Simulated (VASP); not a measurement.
Input of a VASP 6.6.1 run:

The input INCAR:

```
  ALGO = Normal
  EDIFF = 1E-6
  EDIFFG = -0.005
  ENCUT = 600
  IBRION = 2
  ISIF = 3
  ISMEAR = 0
  LASPH = True
  LCHARG = False
  LREAL = False
  LWAVE = False
  NELM = 100
  NSW = 100
  PREC = Accurate
  SIGMA = 0.1
```

The input KPOINTS:

```
k-points
0
Gamma
  12 12 8
```

Contents of POSCAR:

```
TeRh
1.0
    3.9900000000      0.0000000000      0.0000000000
   -1.9950000000      3.4554413611      0.0000000000
    0.0000000000      0.0000000000      5.6600000000
Te Rh
2 2
Direct
    0.3333333333      0.6666666667      0.2500000000
    0.6666666667      0.3333333333      0.7500000000
    0.0000000000      0.0000000000      0.0000000000
    0.0000000000      0.0000000000      0.5000000000
```

Potentials or basis: VASP PAW LDA potentials, release 64 (Te, Rh_pv).

Launch:

```sh
$ cat potpaw_LDA.64/Te/POTCAR potpaw_LDA.64/Rh_pv/POTCAR > POTCAR
$ mpirun -np 1 vasp_std > vasp.out
```

Question: Estimate the relaxed volume.

Answer: 19.11 Å³/atom.

Question: Predict the relaxed cell.

Answer: a = 3.981 Å, b = 3.981 Å, c = 5.568 Å, α = 90.00°, β = 90.00°, γ = 120.00°.

Step by step:
| step | energy change (eV) | largest force (eV/Å) | pressure (GPa) | volume (Å³) |
| --- | --- | --- | --- | --- |
| 1 | 0.0000 | 0.0000 | -3.13 | 78.04 |
| 2 | 0.0266 | 0.0000 | 5.90 | 73.81 |
| 3 | -0.0182 | 0.0000 | 0.22 | 76.35 |
| 4 | -0.0182 | 0.0000 | 0.05 | 76.39 |
| 5 | -0.0200 | 0.0000 | -0.04 | 76.45 |
| 6 | -0.0202 | 0.0000 | -0.11 | 76.49 |
| 7 | -0.0202 | 0.0000 | -0.08 | 76.48 |
| 8 | -0.0202 | 0.0000 | -0.08 | 76.48 |
| 9 | -0.0202 | 0.0000 | 0.11 | 76.37 |
| 10 | -0.0202 | 0.0000 | 0.01 | 76.44 |

 LDA usually gives volumes a few per cent too small.

Run time: the LDA cell relaxation behind this (4 atoms in its input) took 7.7 min on one MPI rank of Intel Xeon 6975P-C (Granite Rapids). The host was shared, so the time is rough.
